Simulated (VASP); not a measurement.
A run of VASP 6.6.1:

The input INCAR:

```
  PREC = Accurate
  ENCUT = 500
  EDIFF = 1E-6
  ISMEAR = -1
  SIGMA = 0.1
  LREAL = F
  LASPH = T
  NELM = 200
  ALGO = Normal
  ISIF = 2
  LWAVE = F
  LCHARG = T
  MAGMOM = 0 0 0 0 0 0
  LORBIT = 11
  LSORBIT = T
  GGA_COMPAT = F
  LORBMOM = T
  LMAXMIX = 4
  GGA = PE
  LVHAR = T
  NBANDS = 40
```

Contents of KPOINTS:

```
regular mesh
0
Gamma
  9 9 5
```

Contents of POSCAR:

```
Ru
1.0
    2.7078260000      0.0000000000      0.0000000000
   -1.3539130000      2.3450460000      0.0000000000
    0.0000000000      0.0000000000      4.2681020000
Ru
2
Direct
    0.3333330000      0.6666670000      0.2500000000
    0.6666670000      0.3333330000      0.7500000000
```

Potentials or basis: VASP PAW PBE potentials, release 64 (Ru_pv).

Command:

```sh
$ cat potpaw_PBE.64/Ru_pv/POTCAR > POTCAR
$ mpirun -np 1 vasp_ncl > vasp.out
```

Hardware: 1 thread of Intel Xeon 8481C (shared host).

Problem. Estimate the wall time of this run.

Solution. Run time: 85 s on 1 thread of Intel Xeon 8481C (shared host), peak memory 0.21 GiB. Counts: scf iterations 13, k points 36.
